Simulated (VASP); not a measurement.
# WC (Fm-3m) in VASP: further runs

WC is run at these levels: PBEsol; tasks: relaxation of cell and atoms, single point.

Program: VASP 6.6.1. These are calculated values, not measurements. Logs are shortened: lines on timing, memory, paths and dates and some standing lists are left out, and cuts for length are marked.

**1. The cell of the first run**

Symmetry: Fm-3m, No. 225, cubic system. Conventional cell: a = 4.385 Å, b = 4.385 Å, c = 4.385 Å, α = 90.00°, β = 90.00°, γ = 90.00°. Within 2.9 Å of W (site symmetry m-3m) lie 6 C at 2.19 Å. C (site symmetry m-3m) has 6 W at 2.19 Å within 2.9 Å.

**2. Relaxation of cell and atoms, PBEsol, target pressure 20 GPa, at which the enthalpy is minimised**

Contents of INCAR:

```
ALGO = Normal ; EDIFF = 1E-7
EDIFFG = -0.01 ; ENCUT = 600
GGA = PS ; GGA_COMPAT = F
IBRION = 2 ; ISIF = 3
ISMEAR = -1 ; LASPH = T
LCHARG = F ; LREAL = F
LWAVE = F ; NELM = 120
NELMIN = 4 ; NSW = 80
PREC = Accurate ; PSTRESS = 200.0
SIGMA = 0.1
```

Contents of KPOINTS:

```
k-points
0
Gamma
  10 10 10
```

Contents of POSCAR:

```
WC
1.0
    0.0000000000      2.1926800000      2.1926800000
    2.1926800000      0.0000000000      2.1926800000
    2.1926800000      2.1926800000      0.0000000000
W C
1 1
Direct
    0.0000000000      0.0000000000      0.0000000000
    0.5000000000      0.5000000000      0.5000000000
```

Potentials or basis: VASP PAW PBE potentials, release 64 (W_sv, C).

The run is started by

```bash
$ cat potpaw_PBE.64/W_sv/POTCAR potpaw_PBE.64/C/POTCAR > POTCAR
$ mpirun -np 1 vasp_std > vasp.out
```

OUTCAR:

```text
EDIFF = 1E-7
   EDIFFG = -0.01
   ENCUT = 600
   GGA = PS
   IBRION = 2
   ISIF = 3
   ISMEAR = -1
   LASPH = T
   LREAL = F
   NELM = 120
   NELMIN = 4
   NSW = 80
   PREC = Accurate
   PSTRESS = 200.0

 ion  position               nearest neighbor table
   1  0.000  0.000  0.000-   2 2.19   2 2.19   2 2.19   2 2.19   2 2.19   2 2.19
   2  0.500  0.500  0.500-   1 2.19   1 2.19   1 2.19   1 2.19   1 2.19   1 2.19

  LATTYP: Found a face centered cubic cell.
 ALAT       =     4.3853600000

  Lattice vectors:

 A1 = (   0.0000000000,   2.1926800000,   2.1926800000)
 A2 = (   2.1926800000,   0.0000000000,   2.1926800000)
 A3 = (   2.1926800000,   2.1926800000,   0.0000000000)

Analysis of symmetry for initial positions (statically):
=====================================================================
 Subroutine PRICEL returns:
 Original cell was already a primitive cell.

 Routine SETGRP: Setting up the symmetry group for a
 face centered cubic supercell.

 Subroutine GETGRP returns: Found 48 space group operations
 (whereof 48 operations were pure point group operations)
 out of a pool of 48 trial point group operations.

The static configuration has the point symmetry O_h .

Analysis of symmetry for dynamics (positions and initial velocities):
=====================================================================
 Subroutine PRICEL returns:
 Original cell was already a primitive cell.

 Routine SETGRP: Setting up the symmetry group for a
 face centered cubic supercell.

 Subroutine GETGRP returns: Found 48 space group operations
 (whereof 48 operations were pure point group operations)
 out of a pool of 48 trial point group operations.

The dynamic configuration has the point symmetry O_h .

 Subroutine INISYM returns: Found 48 space group operations
 (whereof 48 operations are pure point group operations),
 and found     1 'primitive' translations

----------------------------------------------------------------------------------------

                                     Primitive cell

  volume of cell :      21.0841

  direct lattice vectors                    reciprocal lattice vectors
     0.000000000  2.192680000  2.192680000    -0.228031450  0.228031450  0.228031450
     2.192680000  0.000000000  2.192680000     0.228031450 -0.228031450  0.228031450
     2.192680000  2.192680000  0.000000000     0.228031450  0.228031450 -0.228031450

  length of vectors
     3.100917794  3.100917794  3.100917794     0.394962057  0.394962057  0.394962057

  position of ions in fractional coordinates (direct lattice)
     0.000000000  0.000000000  0.000000000
     0.500000000  0.500000000  0.500000000

  ion indices of the primitive-cell ions
   primitive index   ion index
                 1           1
                 2           2

----------------------------------------------------------------------------------------

 KPOINTS: k-points

Automatic generation of k-mesh.
 Grid dimensions read from file:
 generate k-points for:   10   10   10

 Generating k-lattice:

  Cartesian coordinates                     Fractional coordinates (reciprocal lattice)
    -0.022803145  0.022803145  0.022803145     0.100000000  0.000000000  0.000000000
     0.022803145 -0.022803145  0.022803145     0.000000000  0.100000000  0.000000000
     0.022803145  0.022803145 -0.022803145     0.000000000  0.000000000  0.100000000

  Length of vectors
     0.039496206  0.039496206  0.039496206

  Shift w.r.t. Gamma in fractional coordinates (k-lattice)
     0.000000000  0.000000000  0.000000000

 Subroutine IBZKPT returns following result:
 ===========================================

 Found     47 irreducible k-points:

 Following reciprocal coordinates:
            Coordinates               Weight
  0.000000  0.000000  0.000000      1.000000
  0.100000  0.000000  0.000000      8.000000
  0.200000  0.000000  0.000000      8.000000
  0.300000  0.000000  0.000000      8.000000
  0.400000  0.000000  0.000000      8.000000
  0.500000  0.000000  0.000000      4.000000
[... 16 lines left out ...]
  0.300000  0.300000  0.000000      6.000000
  0.400000  0.300000  0.000000     24.000000
 [... further k-points ...]
   k-points           NKPTS =     47   k-points in BZ     NKDIM =     47   number of bands    NBANDS=     13
   number of dos      NEDOS =    301   number of ions     NIONS =      2
   total plane-waves  NPLWV =  21952
   dimension x,y,z NGX =    28 NGY =   28 NGZ =   28
   dimension x,y,z NGXF=    56 NGYF=   56 NGZF=   56
   ions per type =               1   1
   NGX,Y,Z   is equivalent  to a cutoff of  15.01, 15.01, 15.01 a.u.
   NGXF,Y,Z  is equivalent  to a cutoff of  30.02, 30.02, 30.02 a.u.
 SYSTEM =  unknown system
   PREC   = accura    normal or accurate (medium, high low for compatibility)
   ISTART =      0    job   : 0-new  1-cont  2-samecut
   ICHARG =      2    charge: 1-file 2-atom 10-const
   ISPIN  =      1    spin polarized calculation?
   LNONCOLLINEAR =      F non collinear calculations
   LSORBIT =      F    spin-orbit coupling
   LASPH  =      T    aspherical Exc in radial PAW
   ENCUT  =  600.0 eV  44.10 Ry    6.64 a.u.   6.19  6.19  6.19*2*pi/ulx,y,z
   NELM   =    120;   NELMIN=  4; NELMDL= -5     # of ELM steps
   EDIFF  = 0.1E-06   stopping-criterion for ELM
   LREAL  =      F    real-space projection
   EDIFFG = -.1E-01   stopping-criterion for IOM
   NSW    =     80    number of steps for IOM
   IBRION =      2    ionic relax: 0-MD 1-quasi-New 2-CG
   NFREE  =      1    steps in history (QN), initial steepest desc. (CG)
   ISIF   =      3    stress and relaxation
   ISYM   =      2    0-nonsym 1-usesym 2-fastsym
   POTIM  = 0.5000    time-step for ionic-motion
   TEBEG  =    0.0;   TEEND  =   0.0 temperature during run
   PSTRESS=  200.0 pullay stress
   NELECT =      18.0000    total number of electrons
   NUPDOWN=      -1.0000    fix difference up-down
   EMIN   =  10.00;   EMAX   =-10.00  energy-range for DOS
   EFERMI =   0.00;   METHOD = LEGACY
   ISMEAR =    -1;   SIGMA  =   0.10  broadening in eV -4-tet -1-fermi 0-gaus
   EFERMI_NEDOS =   21; number of points for ismear=-14 and -15
   IALGO  =     38    algorithm
   IMIX   =      4    mixing-type and parameters
     AMIX     =   0.40;   BMIX     =  1.00
     AMIX_MAG =   1.60;   BMIX_MAG =  1.00
  volume/ion in A,a.u.               =      10.54        71.14
  Fermi-wavevector in a.u.,A,eV,Ry     =   1.553032  2.934805 32.816007  2.411908
  Thomas-Fermi vector in A             =   2.657321
   LORBIT       =      0    0 simple, 1 ext, 2 COOP (PROOUT), +10 PAW based schemes
   GGA     = PS    functional components
   LHFCALC =     F    Hartree Fock is set to
   AEXX    =    0.0000 exact exchange contribution
   IVDW    =     0    specifies the selected vdW correction
   LEPSILON=     F    determine dielectric tensor
   LRPA    =     F    only Hartree local field effects (RPA)
 conjugate gradient relaxation of ions
 non-spin polarized calculation
  energy-cutoff  :      600.00
  volume of cell :       21.08
 maximum number of plane-waves:       725
 NGX is ok and might be reduce to    28

--------------------------------------- Ionic step        1  -------------------------------------------

 number of electron      18.0000001 magnetization

 Free energy of the ion-electron system (eV)
  ---------------------------------------------------
  ext. energy  EPLUGINS =         0.00000000
  ---------------------------------------------------
  free energy    TOTEN  =       -23.01064899 eV

  energy without entropy =      -22.98343408  energy(sigma->0) =      -22.99704154

------------------------ aborting loop because EDIFF is reached ----------------------------------------

  FORCE on cell =-STRESS in cart. coord.  units (eV):
  Direction    XX          YY          ZZ          XY          YZ          ZX
  --------------------------------------------------------------------------------------
  -------------------------------------------------------------------------------------
  Total       -1.2139577     -1.2139577     -1.2139577      0.0000000     -0.0000000      0.0000000
  in kB      -92.2483019    -92.2483019    -92.2483019      0.0000000     -0.0000000      0.0000000
  external PRESSURE =    -292.2483019 kB  Pullay stress =     200.0000000 kB

 VOLUME and BASIS-vectors are now :
 -----------------------------------------------------------------------------
  energy-cutoff  :      600.00
  volume of cell :       21.08
      direct lattice vectors                 reciprocal lattice vectors
     0.000000000  2.192680000  2.192680000    -0.228031450  0.228031450  0.228031450
     2.192680000  0.000000000  2.192680000     0.228031450 -0.228031450  0.228031450
     2.192680000  2.192680000  0.000000000     0.228031450  0.228031450 -0.228031450
[... 122 lines left out ...]
  FREE ENERGIE OF THE ION-ELECTRON SYSTEM (eV)
  ---------------------------------------------------
  free  energy   TOTEN  =       -22.9737084484 eV

  energy  without entropy=      -22.9493510323  energy(sigma->0) =      -22.96152974

  enthalpy is  TOTEN    =       -20.5194681768 eV   P V=        2.4542402716

--------------------------------------- Ionic step        5  -------------------------------------------

 number of electron      17.9999999 magnetization

 Free energy of the ion-electron system (eV)
  ---------------------------------------------------
  ext. energy  EPLUGINS =         0.00000000
  ---------------------------------------------------
  free energy    TOTEN  =       -22.97008467 eV

  energy without entropy =      -22.94578408  energy(sigma->0) =      -22.95793438

 E-fermi :  13.3964     XC(G=0): -14.2416

 val. band max:       13.3377714953   @ k =   0.3000   0.2000   0.1000
 cond. band min:      13.4238558230   @ k =  -0.1000   0.1000   0.0000
 fundamental gap:      0.0860843276
 Fermi energy:        13.3963709837

 k-point     1 :       0.0000    0.0000    0.0000
  band No.  band energies     occupation
      1     -61.9538      2.00000
      2     -25.9425      2.00000
      3     -25.9425      2.00000
      4     -25.9425      2.00000
      5      -3.0443      2.00000
      6      10.3298      2.00000
      7      10.3298      2.00000
      8      10.3298      2.00000
      9      12.1978      1.99999
     10      12.1978      1.99999
     11      12.1978      1.99999
     12      12.3296      1.99995
     13      12.3296      1.99995

 k-point     2 :       0.1000    0.0000    0.0000
  band No.  band energies     occupation
      1     -61.9488      2.00000
      2     -26.0204      2.00000
      3     -25.9505      2.00000
      4     -25.9505      2.00000
      5      -2.7348      2.00000
      6       9.3797      2.00000
      7       9.8730      2.00000
      8       9.8730      2.00000
      9      11.0222      2.00000
     10      11.0222      2.00000
     11      12.5991      1.99931
[... 339 lines left out ...]
 k-point    24 :       0.4000    0.3000    0.0000
  band No.  band energies     occupation
      1     -61.8970      2.00000
      2     -26.5109      2.00000
      3     -26.1747      2.00000
      4     -26.1510      2.00000
      5      -0.4469      2.00000
      6       5.9206      2.00000
      7       7.3528      2.00000
      8       9.4765      2.00000
      9      10.4094      2.00000
     10      14.5534      0.00002
     11      16.1199      0.00000
     12      16.4480      0.00000
     13      20.4745      0.00000

 [... further k-points ...]

------------------------ aborting loop because EDIFF is reached ----------------------------------------

  FORCE on cell =-STRESS in cart. coord.  units (eV):
  Direction    XX          YY          ZZ          XY          YZ          ZX
  --------------------------------------------------------------------------------------
  -------------------------------------------------------------------------------------
  Total        2.4502232      2.4502232      2.4502232      0.0000000     -0.0000000     -0.0000000
  in kB      199.9733818    199.9733818    199.9733818      0.0000000     -0.0000000     -0.0000000
  external PRESSURE =      -0.0266182 kB  Pullay stress =     200.0000000 kB

 VOLUME and BASIS-vectors are now :
 -----------------------------------------------------------------------------
  energy-cutoff  :      600.00
  volume of cell :       19.63
      direct lattice vectors                 reciprocal lattice vectors
    -0.000000000  2.141105249  2.141105249    -0.233524251  0.233524251  0.233524251
     2.141105249 -0.000000000  2.141105249     0.233524251 -0.233524251  0.233524251
     2.141105249  2.141105249  0.000000000     0.233524251  0.233524251 -0.233524251

 POSITION                                       TOTAL-FORCE (eV/Angst)
 -----------------------------------------------------------------------------------
     -0.00000      0.00000      0.00000        -0.000000      0.000000     -0.000000
      2.14111      2.14111      2.14111         0.000000     -0.000000      0.000000
 -----------------------------------------------------------------------------------
    total drift:                               -0.000000      0.000000      0.000000

  FREE ENERGIE OF THE ION-ELECTRON SYSTEM (eV)
  ---------------------------------------------------
  free  energy   TOTEN  =       -22.9700846728 eV

  energy  without entropy=      -22.9457840835  energy(sigma->0) =      -22.95793438

  enthalpy is  TOTEN    =       -20.5195352963 eV   P V=        2.4505493766

 reached required accuracy - stopping structural energy minimisation
```

Wall time 60 s (1 thread of Intel Xeon 8481C, shared host); peak memory 0.18 GiB.

Results:

```yaml
Free_energy: -22.9701 eV
Relaxed_volume: 9.82 Å³/atom
Relaxed_cell: a = 3.028 Å, b = 3.028 Å, c = 3.028 Å, α = 60.00°, β = 60.00°, γ = 60.00°
Space_group_after_relaxing_to_0.1_Å: Fm-3m (No. 225)
Energy_change_on_relaxing_the_run_minimises_the_enthalpy: +20.3 meV/atom
Ionic_steps: 5
Pressure_after_relaxing: 20.0 GPa
```

Step by step:
```csv
step,energy change (eV),largest force (eV/Å),pressure (GPa),volume (Å³)
1,0.0000,0.0000,-9.22,21.08
2,2.1754,0.0000,183.99,15.74
3,0.0258,0.0000,16.95,19.76
4,0.0369,0.0000,19.29,19.66
5,0.0406,0.0000,20.00,19.63
```

Final structure:
```xyz
2
Lattice="0.0000 2.1411 2.1411 2.1411 0.0000 2.1411 2.1411 2.1411 0.0000" Properties=species:S:1:pos:R:3 pbc="T T T"
W     0.0000    0.0000    0.0000
C     2.1411    2.1411    2.1411
```

Caveat: the cell is relaxed towards a set pressure, so the run minimises the enthalpy, not the energy; the highest band is partly filled, so the run has too few bands; the PAW data sets were made with another functional, which shifts forces and pressure a little; spin-orbit coupling is left out, which moves the levels of the heavy elements.

[end of part 1 of 2]
